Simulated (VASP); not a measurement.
Wanted: the native input for a VASP 6.6.1 run.

* Task: single point
* Functional: r2SCAN
* Potentials or basis: VASP PAW PBE potentials, release 64 (Rh_pv)
* Cutoff: 520 eV
* k mesh: 6 × 6 × 6
* Occupations: fermi-dirac, width 0.1 eV
* Spin: no spin polarisation
* Dipole correction: no
* Further INCAR settings: ALGO = Normal; EDIFF = 1e-06; NBANDS = 70

The system is Rh.

```xyz
8
Lattice="4.8446 0.0000 0.0000 0.0000 4.8446 0.0000 0.0000 0.0000 4.8446" Properties=species:S:1:pos:R:3 pbc="T T T"
Rh    4.8446    0.0000    0.0000
Rh    2.4223    2.4223    2.4223
Rh    1.2112    4.8446    2.4223
Rh    3.6335    0.0000    2.4223
Rh    2.4223    1.2112    0.0000
Rh    2.4223    3.6335    0.0000
Rh    4.8446    2.4223    1.2112
Rh    4.8446    2.4223    3.6335
```

These files were run (other wordings do the same):

POSCAR

```
Rh
1.0
    4.8446045380      0.0000000000      0.0000000000
    0.0000000000      4.8446045380      0.0000000000
    0.0000000000      0.0000000000      4.8446045380
Rh
8
Direct
    1.0000000000      0.0000000000      0.0000000000
    0.5000000000      0.5000000000      0.5000000000
    0.2500000000      1.0000000000      0.5000000000
    0.7500000000      0.0000000000      0.5000000000
    0.5000000000      0.2500000000      0.0000000000
    0.5000000000      0.7500000000      0.0000000000
    1.0000000000      0.5000000000      0.2500000000
    1.0000000000      0.5000000000      0.7500000000
```

INCAR.step1

```
SYSTEM = Rh
PREC = Accurate ; ENCUT = 520
ISMEAR = -1 ; SIGMA = 0.1
LREAL = .False. ; LASPH = .True.
NELM = 60 ; NBANDS = 70
GGA = PE ; ALGO = Normal
EDIFF = 1E-4 ; LWAVE = .True.
LCHARG = .False.
```

INCAR.step2

```
SYSTEM = Rh
PREC = Accurate ; ENCUT = 520
EDIFF = 1E-6 ; ISMEAR = -1
SIGMA = 0.1 ; LREAL = .False.
LASPH = .True. ; NELM = 60
ALGO = Normal ; ISIF = 2
LWAVE = .False. ; LCHARG = .True.
METAGGA = R2SCAN ; LMIXTAU = .True.
LELF = .True. ; LVHAR = .True.
NBANDS = 70 ; ISTART = 1
```

KPOINTS

```
regular mesh
0
Gamma
  6 6 6
  0 0 0
```

Potentials or basis: VASP PAW PBE potentials, release 64 (Rh_pv).

Command:

```sh
$ cat potpaw_PBE.64/Rh_pv/POTCAR > POTCAR
$ cp INCAR.step1 INCAR
$ mpirun -np 1 vasp_std > vasp.out
$ cp INCAR.step2 INCAR
$ mpirun -np 1 vasp_std > vasp.out
```

It gave:

```json
{
 "Pressure": "1.1 GPa",
 "Band gap on the k mesh": "zero (bands 60 and 61 overlap by 0.45 eV)"
}
```

Caveat: the PAW data sets were made with another functional, which shifts forces and pressure a little.

It took 5.8 min on 1 thread of Intel Xeon 8481C, with other jobs on the host, peak memory 0.27 GiB.
